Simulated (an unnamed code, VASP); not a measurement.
Ni in VASP and in the unnamed code

INCAR

```
SYSTEM = Ni
PREC = Accurate
ENCUT = 600
EDIFF = 1E-6
ISMEAR = 0
SIGMA = 0.1
LREAL = .FALSE.
LASPH = .TRUE.
NELM = 150
ALGO = Fast
ISIF = 3
LWAVE = .FALSE.
LCHARG = .FALSE.
ISPIN = 2
MAGMOM = 0.9 0.9
LORBIT = 11
LMAXMIX = 4
GGA = PS
IBRION = 2
NSW = 80
EDIFFG = -0.05
```

File KPOINTS:

```
Automatic mesh
0
G
  6 6 4
  0 0 0
```

POSCAR

```
Ni
1.0
    3.0711069024      0.0000000000      0.0000000000
   -1.5355534512      2.6596565952      0.0000000000
    0.0000000000      0.0000000000      5.0362375498
Ni
2
Direct
    0.3333333333      0.6666666667      0.2500000000
    0.6666666667      0.3333333333      0.7500000000
```

Input for the unnamed code:

```yaml
crystal:
  lattice:
    - [3.0711069024, 0.0, 0.0]
    - [-1.5355534512, 2.6596565952, 0.0]
    - [0.0, 0.0, 5.0362375498]
  atoms:
    - { symbol: Ni, position: [0.3333333333, 0.6666666667, 0.25], spin: 0.9 }
    - { symbol: Ni, position: [0.6666666667, 0.3333333333, 0.75], spin: 0.9 }
basis:
  ecutwfc: 420
kpoints:
  mp_grid: { grid: [6, 6, 4] }
hamiltonian:
  xc: pbesol
scf:
  occupations: { method: gaussian, width: 0.1 }
output:
  forces: true
  stress: true
  eigenvalues: true
  populations: true
magnetization:
  spin_polarized: true
relax:
  adjacent_minimum: "off"
  f_tol: 0.05
  max_steps: 60
  cell: { stress_tol: 0.5 }
```

Alike in both runs: task relaxation of cell and atoms; functional PBEsol; k mesh 6 × 6 × 4; occupations gaussian, width 0.1 eV; collinear spin.

|  | VASP | unnamed code |
| --- | --- | --- |
| version | VASP 6.6.1 | unnamed code |
| potentials or method | VASP PAW PBE potentials, release 64 (Ni), cutoff 600 eV | scalar-relativistic, plane waves, PAW |
| valence electrons in the cell | 20 | 36 |

|  | VASP | unnamed code | unnamed code less VASP |
| --- | --- | --- | --- |
| gap on the k mesh at the Fermi level, each at its own relaxed structure (eV) | none | none | - |
| net moment per atom (μB) | 0.65 | 0.67 | +0.017 |
| size of the moment on the site where the two differ most (μB) | 0.66 | 0.70 | +0.046 |
| relaxed volume (Å³/atom) | 10.39 | 10.40 | +0.013 |
| relaxed cell length with the largest relative difference (Å) | 4.016 | 4.018 | +0.0021 |

VASP's potentials were made for PBE, not for PBEsol. Site moments also hang on the region over which each program counts them. A gap of «none» marks a metal or a gap that the smearing closes. VASP's potentials hold 20 valence electrons a cell and the unnamed code's 36, so a difference there can come from the potentials and not from the codes.

The k mesh is coarse, so the values compare programs but aren't converged. Noted on VASP's run: the volume moved by over 15 %.

How long it took:

|  | VASP | unnamed code |
| --- | --- | --- |
| wall time | not given | 23 s |
| run on | 1 core | 1 thread |
| processor | Intel Xeon 6975P-C (Granite Rapids) | Arm Neoverse V2 |
| launch command | `mpirun -np 1 vasp_std > vasp.out` | `dft run input.yaml --threads 1 --pin off --max-ram 2560MiB --backend cpu --events-out ev --progress --plain --runs-dir out` |

Each run was timed once on a host shared with other jobs, which can slow it. The unnamed code's time covers its whole relaxation, of 8 steps. The unnamed code was a development build. These times show the scale of the cost.
